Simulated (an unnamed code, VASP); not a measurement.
## MgTe in VASP and in the unnamed code

```
Mg Te
1.0
     4.60925    0.00000    0.00000
    -2.30463    3.99173    0.00000
     0.00000    0.00000    7.50422
Mg Te
2 2
Cartesian
  0.0000 2.6612 0.0327
  2.3046 1.3306 3.7848
  0.0000 2.6612 2.8565
  2.3046 1.3306 6.6086
```

Alike in both runs: task relaxation of the atoms; functional r2SCAN; k mesh 6 × 6 × 4; occupations fermi-dirac, width 0.02 eV; no spin polarisation.

|  | VASP | unnamed code |
| --- | --- | --- |
| version | VASP 6.6.1 | unnamed code |
| potentials or method | VASP PAW PBE potentials, release 64 (Mg, Te) | PAW plane waves |
| plane-wave cutoff (eV) | 580 | 500 |
| valence electrons in the cell | 16 | 52 |

```csv
,VASP,unnamed code,unnamed code less VASP
"gap on the k mesh at the Fermi level, each at its own relaxed structure (eV)",3.04,3.06,+0.021
```

VASP's potentials were made for PBE, not for r2SCAN. VASP's potentials hold 16 valence electrons a cell and the unnamed code's 52, so a difference there can come from the potentials and not from the codes. The unnamed code's warnings: stress scf threshold loose.

Neither program's run includes spin-orbit coupling. Noted on VASP's run: the relaxation stopped at its first step, so nothing moved.

Time and hardware:

- unnamed code: 39 s of wall time on 2 threads of an Intel Xeon Platinum 8259CL (Skylake/Cascade Lake), started by `dft run input.yaml --threads 2 --pin off --max-ram 5632MiB --backend cpu --events-out ev --progress --plain --runs-dir out`.

Each time is that of a single run on a host shared with other jobs, which can slow it. The unnamed code's time covers its whole relaxation, of 2 steps. The unnamed code was a development build. These times show the scale of the cost.
